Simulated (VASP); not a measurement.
# MgH2 (P4_2/mnm) in VASP: further runs

MgH2 is run at these levels: PBE; tasks: single point.

Everything below comes from runs of VASP 6.6.1. Logs are shortened: lines on timing, memory, paths and dates and some standing lists are left out, and cuts for length are marked.

## (1) The cell of the first run

It takes space group P4_2/mnm (No. 136, tetragonal). Conventional cell: a = 4.518 Å, b = 4.518 Å, c = 3.013 Å, α = 90.00°, β = 90.00°, γ = 90.00°. Mg (site symmetry mmm) has 6 H at 1.94 to 1.96 Å within 2.6 Å. Within 2.6 Å of H (site symmetry m2m) lie 3 Mg at 1.94 to 1.96 Å and 1 H at 2.50 Å.

## (2) Single point, PBE

Contents of INCAR:

```
  PREC = Accurate
  ENCUT = 600
  EDIFF = 1E-6
  ISMEAR = 0
  SIGMA = 0.02
  LREAL = False
  LASPH = True
  NELM = 120
  ALGO = Normal
  ISIF = 2
  LWAVE = False
  LCHARG = True
  GGA = PE
  LELF = True
  LVHAR = True
  NBANDS = 13
  GGA_COMPAT = False
```

Contents of KPOINTS:

```
regular mesh
0
Gamma
  2 2 3
```

Contents of POSCAR:

```
MgH2
1.0
    4.5177880000      0.0000000000      0.0000000000
    0.0000000000      4.5177880000      0.0000000000
    0.0000000000      0.0000000000      3.0132000000
Mg H
2 4
Direct
    0.0000000000      0.0000000000      0.0000000000
    0.5000000000      0.5000000000      0.5000000000
    0.3043940000      0.3043940000      0.0000000000
    0.1956060000      0.8043940000      0.5000000000
    0.6956060000      0.6956060000      0.0000000000
    0.8043940000      0.1956060000      0.5000000000
```

Potentials or basis: VASP PAW PBE potentials, release 64 (Mg, H).

Run with:

```
cat potpaw_PBE.64/Mg/POTCAR potpaw_PBE.64/H/POTCAR > POTCAR
mpirun -np 1 vasp_std > vasp.out
```

OUTCAR:

```text
PREC = Accurate
   ENCUT = 600
   EDIFF = 1E-6
   ISMEAR = 0
   LREAL = False
   LASPH = True
   NELM = 120
   ISIF = 2
   GGA = PE

 ion  position               nearest neighbor table
   1  0.000  0.000  0.000-   3 1.94   5 1.94   4 1.96   6 1.96   4 1.96   6 1.96   2 3.53   2 3.53
                             2 3.53   2 3.53   2 3.53   2 3.53   2 3.53   2 3.53
   2  0.500  0.500  0.500-   4 1.94   6 1.94   5 1.96   3 1.96   3 1.96   5 1.96   1 3.53   1 3.53
                             1 3.53   1 3.53   1 3.53   1 3.53   1 3.53   1 3.53
   3  0.304  0.304  0.000-   1 1.94   2 1.96   2 1.96
   4  0.196  0.804  0.500-   2 1.94   1 1.96   1 1.96
   5  0.696  0.696  0.000-   1 1.94   2 1.96   2 1.96
   6  0.804  0.196  0.500-   2 1.94   1 1.96   1 1.96

  LATTYP: Found a simple tetragonal cell.
 ALAT       =     4.5177880000
 C/A-ratio  =     0.6669635671

  Lattice vectors:

 A1 = (   4.5177880000,   0.0000000000,   0.0000000000)
 A2 = (   0.0000000000,   4.5177880000,   0.0000000000)
 A3 = (   0.0000000000,   0.0000000000,   3.0132000000)

Analysis of symmetry for initial positions (statically):
=====================================================================
 Subroutine PRICEL returns:
 Original cell was already a primitive cell.

 Routine SETGRP: Setting up the symmetry group for a
 simple tetragonal supercell.

 Subroutine GETGRP returns: Found 16 space group operations
 (whereof  8 operations were pure point group operations)
 out of a pool of 16 trial point group operations.

The static configuration has the point symmetry D_2h.
 The point group associated with its full space group is D_4h.

Analysis of symmetry for dynamics (positions and initial velocities):
=====================================================================
 Subroutine PRICEL returns:
 Original cell was already a primitive cell.

 Routine SETGRP: Setting up the symmetry group for a
 simple tetragonal supercell.

 Subroutine GETGRP returns: Found 16 space group operations
 (whereof  8 operations were pure point group operations)
 out of a pool of 16 trial point group operations.

The dynamic configuration has the point symmetry D_2h.
 The point group associated with its full space group is D_4h.

 Subroutine INISYM returns: Found 16 space group operations
 (whereof  8 operations are pure point group operations),
 and found     1 'primitive' translations

----------------------------------------------------------------------------------------

                                     Primitive cell

  volume of cell :      61.5006

  direct lattice vectors                    reciprocal lattice vectors
     4.517788000  0.000000000  0.000000000     0.221347261  0.000000000  0.000000000
     0.000000000  4.517788000  0.000000000     0.000000000  0.221347261  0.000000000
     0.000000000  0.000000000  3.013200000     0.000000000  0.000000000  0.331873092

  length of vectors
     4.517788000  4.517788000  3.013200000     0.221347261  0.221347261  0.331873092

  position of ions in fractional coordinates (direct lattice)
     0.000000000  0.000000000  0.000000000
     0.500000000  0.500000000  0.500000000
     0.304394000  0.304394000  0.000000000
     0.195606000  0.804394000  0.500000000
     0.695606000  0.695606000  0.000000000
     0.804394000  0.195606000  0.500000000

  ion indices of the primitive-cell ions
   primitive index   ion index
                 1           1
                 2           2
                 3           3
                 4           4
                 5           5
                 6           6

----------------------------------------------------------------------------------------

 KPOINTS: regular mesh

Automatic generation of k-mesh.
 Grid dimensions read from file:
 generate k-points for:    2    2    3

 Generating k-lattice:

  Cartesian coordinates                     Fractional coordinates (reciprocal lattice)
     0.110673631  0.000000000  0.000000000     0.500000000  0.000000000  0.000000000
     0.000000000  0.110673631  0.000000000     0.000000000  0.500000000  0.000000000
     0.000000000  0.000000000  0.110624364     0.000000000  0.000000000  0.333333333

  Length of vectors
     0.110673631  0.110673631  0.110624364

  Shift w.r.t. Gamma in fractional coordinates (k-lattice)
     0.000000000  0.000000000  0.000000000

 Subroutine IBZKPT returns following result:
 ===========================================

 Found      6 irreducible k-points:

 Following reciprocal coordinates:
            Coordinates               Weight
  0.000000  0.000000  0.000000      1.000000
  0.500000  0.000000  0.000000      2.000000
  0.500000  0.500000  0.000000      1.000000
  0.000000  0.000000  0.333333      2.000000
  0.500000  0.000000  0.333333      4.000000
  0.500000  0.500000  0.333333      2.000000
   k-points           NKPTS =      6   k-points in BZ     NKDIM =      6   number of bands    NBANDS=     13
   number of dos      NEDOS =    301   number of ions     NIONS =      6
   total plane-waves  NPLWV =  31104
   dimension x,y,z NGX =    36 NGY =   36 NGZ =   24
   dimension x,y,z NGXF=    72 NGYF=   72 NGZF=   48
   ions per type =               2   4
   NGX,Y,Z   is equivalent  to a cutoff of  13.25, 13.25, 13.24 a.u.
   NGXF,Y,Z  is equivalent  to a cutoff of  26.49, 26.49, 26.48 a.u.
 SYSTEM =  unknown system
   PREC   = accura    normal or accurate (medium, high low for compatibility)
   ISTART =      0    job   : 0-new  1-cont  2-samecut
   ICHARG =      2    charge: 1-file 2-atom 10-const
   ISPIN  =      1    spin polarized calculation?
   LNONCOLLINEAR =      F non collinear calculations
   LSORBIT =      F    spin-orbit coupling
   LASPH  =      T    aspherical Exc in radial PAW
   ENCUT  =  600.0 eV  44.10 Ry    6.64 a.u.   9.02  9.02  6.02*2*pi/ulx,y,z
   NELM   =    120;   NELMIN=  2; NELMDL= -5     # of ELM steps
   EDIFF  = 0.1E-05   stopping-criterion for ELM
   LREAL  =      F    real-space projection
   EDIFFG = 0.1E-04   stopping-criterion for IOM
   NSW    =      0    number of steps for IOM
   IBRION =     -1    ionic relax: 0-MD 1-quasi-New 2-CG
   NFREE  =      0    steps in history (QN), initial steepest desc. (CG)
   ISIF   =      2    stress and relaxation
   ISYM   =      2    0-nonsym 1-usesym 2-fastsym
   POTIM  = 0.5000    time-step for ionic-motion
   TEBEG  =    0.0;   TEEND  =   0.0 temperature during run
   PSTRESS=    0.0 pullay stress
   NELECT =       8.0000    total number of electrons
   NUPDOWN=      -1.0000    fix difference up-down
   EMIN   =  10.00;   EMAX   =-10.00  energy-range for DOS
   EFERMI =   0.00;   METHOD = LEGACY
   ISMEAR =     0;   SIGMA  =   0.02  broadening in eV -4-tet -1-fermi 0-gaus
   EFERMI_NEDOS =   21; number of points for ismear=-14 and -15
   IALGO  =     38    algorithm
   IMIX   =      4    mixing-type and parameters
     AMIX     =   0.40;   BMIX     =  1.00
     AMIX_MAG =   1.60;   BMIX_MAG =  1.00
  volume/ion in A,a.u.               =      10.25        69.17
  Fermi-wavevector in a.u.,A,eV,Ry     =   0.829491  1.567510  9.361558  0.688055
  Thomas-Fermi vector in A             =   1.942047
   LORBIT       =      0    0 simple, 1 ext, 2 COOP (PROOUT), +10 PAW based schemes
   GGA     = PE    functional components
   LHFCALC =     F    Hartree Fock is set to
   AEXX    =    0.0000 exact exchange contribution
   IVDW    =     0    specifies the selected vdW correction
   LEPSILON=     F    determine dielectric tensor
   LRPA    =     F    only Hartree local field effects (RPA)
 non-spin polarized calculation
 Gauss-broadening in eV      SIGMA  =   0.02
  energy-cutoff  :      600.00
  volume of cell :       61.50
 maximum number of plane-waves:      2064
   NGX = 19   NGY = 19   NGZ = 13

 number of electron       8.0000003 magnetization

 Free energy of the ion-electron system (eV)
  ---------------------------------------------------
  ext. energy  EPLUGINS =         0.00000000
  ---------------------------------------------------
  free energy    TOTEN  =       -17.56274990 eV

  energy without entropy =      -17.56274990  energy(sigma->0) =      -17.56274990

 E-fermi :  -0.8896     XC(G=0):  -8.3792

 val. band max:       -0.9935260566   @ k =   0.5000   0.0000   0.3333
 cond. band min:       4.1484403097   @ k =   0.0000   0.0000   0.0000
 fundamental gap:      5.1419663664
 Fermi energy:        -0.8896190080

 k-point     1 :       0.0000    0.0000    0.0000
  band No.  band energies     occupation
      1      -7.0121      2.00000
      2      -2.0452      2.00000
      3      -2.0452      2.00000
      4      -1.0313      2.00000
      5       4.1484      0.00000
      6       4.4053      0.00000
      7       8.5342      0.00000
      8       8.5342      0.00000
      9      10.3826      0.00000
     10      10.6945      0.00000
     11      11.6179      0.00000
     12      14.4487      0.00000
     13      14.4487      0.00000

 k-point     2 :       0.5000    0.0000    0.0000
  band No.  band energies     occupation
      1      -5.4044      2.00000
      2      -5.4044      2.00000
      3      -1.1011      2.00000
      4      -1.1011      2.00000
      5       4.7286      0.00000
      6       4.7286      0.00000
      7       9.4616      0.00000
      8       9.4616      0.00000
      9      11.1280      0.00000
     10      11.1280      0.00000
     11      12.2158      0.00000
     12      12.2158      0.00000
     13      15.3668      0.00000
[... 33 lines left out ...]
 k-point     5 :       0.5000    0.0000    0.3333
  band No.  band energies     occupation
      1      -3.9425      2.00000
      2      -3.9425      2.00000
      3      -0.9935      2.00000
      4      -0.9935      2.00000
      5       4.8444      0.00000
      6       4.8444      0.00000
      7       6.8008      0.00000
      8       6.8008      0.00000
      9       7.6187      0.00000
     10       7.6187      0.00000
     11      11.7498      0.00000
     12      11.7498      0.00000
     13      12.9523      0.00000

 k-point     6 :       0.5000    0.5000    0.3333
  band No.  band energies     occupation
      1      -3.0979      2.00000
      2      -3.0979      2.00000
      3      -2.1433      2.00000
      4      -2.1433      2.00000
      5       4.5534      0.00000
      6       4.5534      0.00000
      7       4.9212      0.00000
      8       4.9212      0.00000
      9      11.7557      0.00000
     10      11.7557      0.00000
     11      12.7578      0.00000
     12      12.7578      0.00000
     13      14.6615      0.00000

------------------------ aborting loop because EDIFF is reached ----------------------------------------

  FORCE on cell =-STRESS in cart. coord.  units (eV):
  Direction    XX          YY          ZZ          XY          YZ          ZX
  --------------------------------------------------------------------------------------
  -------------------------------------------------------------------------------------
  Total        0.1225100      0.1225100     -0.1078868     -0.0000000      0.0000000      0.0000000
  in kB        3.1915557      3.1915557     -2.8106021     -0.0000000      0.0000000      0.0000000
  external PRESSURE =       1.1908364 kB  Pullay stress =       0.0000000 kB

 VOLUME and BASIS-vectors are now :
 -----------------------------------------------------------------------------
  energy-cutoff  :      600.00
  volume of cell :       61.50
      direct lattice vectors                 reciprocal lattice vectors
     4.517788000  0.000000000  0.000000000     0.221347261  0.000000000  0.000000000
     0.000000000  4.517788000  0.000000000     0.000000000  0.221347261  0.000000000
     0.000000000  0.000000000  3.013200000     0.000000000  0.000000000  0.331873092

 POSITION                                       TOTAL-FORCE (eV/Angst)
 -----------------------------------------------------------------------------------
      0.00000      0.00000      0.00000         0.000000      0.000000      0.000000
      2.25889      2.25889      1.50660         0.000000      0.000000      0.000000
      1.37519      1.37519      0.00000         0.007713      0.007713     -0.000000
      0.88371      3.63408      1.50660        -0.007713      0.007713      0.000000
      3.14260      3.14260      0.00000        -0.007713     -0.007713      0.000000
      3.63408      0.88371      1.50660         0.007713     -0.007713      0.000000
 -----------------------------------------------------------------------------------
    total drift:                                0.000000     -0.000000      0.000000

  FREE ENERGIE OF THE ION-ELECTRON SYSTEM (eV)
  ---------------------------------------------------
  free  energy   TOTEN  =       -17.5627499035 eV

  energy  without entropy=      -17.5627499035  energy(sigma->0) =      -17.56274990
```

Run time: 7.5 s. Hardware: 1 thread of Intel Xeon 8481C, shared host; peak memory 0.17 GiB.

What came out:

* Free energy: -17.5627 eV
* Pressure: 0.1 GPa
* Largest force: 0.011 eV/Å
* Band gap on the k mesh: 5.14 eV (least direct gap 5.18 eV)

Forces in eV/Å, atoms in the order of the input:
```
Mg   0.000  0.000  0.000
Mg   0.000  0.000  0.000
H    0.008  0.008  0.000
H   -0.008  0.008  0.000
H   -0.008 -0.008  0.000
H    0.008 -0.008  0.000
```

Stress tensor (GPa, compression positive):
```
 0.32  0.00  0.00
 0.00  0.32  0.00
 0.00  0.00 -0.28
```

Caveat: the k points lie up to 0.70 Å⁻¹ apart.

## (3) Single point, PBE

Contents of INCAR:

```
SYSTEM = MgH2
PREC     = Accurate       ! precision mode
ENCUT    = 600            ! plane-wave cutoff, eV
EDIFF    = 1E-6           ! SCF threshold, eV
ISMEAR   = 0              ! smearing method
SIGMA    = 0.02           ! smearing width, eV
LREAL    = .False.        ! projectors in reciprocal space
LASPH    = .True.         ! aspherical terms in the spheres
NELM     = 120            ! most SCF steps
ALGO     = Normal         ! electronic algorithm
ISIF     = 2              ! what is computed and relaxed
LWAVE    = .False.        ! write WAVECAR
LCHARG   = .False.        ! write CHGCAR
GGA      = PE             ! functional
NBANDS   = 13             ! bands
GGA_COMPAT= .False.
```

Contents of KPOINTS:

```
regular mesh
0
Gamma
  8 8 12
  0 0 0
```

POSCAR is that of step 2.

Potentials or basis: VASP PAW PBE potentials, release 64 (Mg, H).

Run with:

```
cat potpaw_PBE.64/Mg/POTCAR potpaw_PBE.64/H/POTCAR > POTCAR
mpirun -np 1 vasp_std > vasp.out
```

It took 42 s on 1 thread of Intel Xeon 8481C, shared host; peak memory 0.24 GiB.

It converged, with:

| Property | Result |
| --- | --- |
| Free energy | -17.6548 eV |
| Pressure | -0.2 GPa |
| Band gap on the k mesh | 3.75 eV (least direct gap 4.55 eV) |

Stress tensor (GPa, compression positive):
```
-0.19  0.00  0.00
 0.00 -0.19  0.00
 0.00  0.00 -0.27
```

Levels at points of the mesh, in eV from the valence-band top:
| k point | band 2 | band 3 | band 4 | band 5 | band 6 | band 7 |
| --- | --- | --- | --- | --- | --- | --- |
| (0.00, 0.00, 0.00) | -1.42 | -1.42 | -0.41 | 4.77 | 5.04 | 9.17 |
| (0.50, 0.00, 0.00) | -4.78 | -0.48 | -0.48 | 5.36 | 5.36 | 10.08 |
| (0.50, 0.50, 0.00) | -3.72 | -2.69 | -2.69 | 9.05 | 9.05 | 9.20 |
| (0.00, 0.00, 0.50) | -2.97 | -0.05 | -0.05 | 6.33 | 6.33 | 6.84 |
| (0.50, 0.00, 0.50) | -2.23 | -1.04 | -1.04 | 5.20 | 5.20 | 6.83 |
| (0.50, 0.50, 0.50) | -1.84 | -0.90 | -0.90 | 3.88 | 3.88 | 4.22 |

A k mesh can miss the band edges.
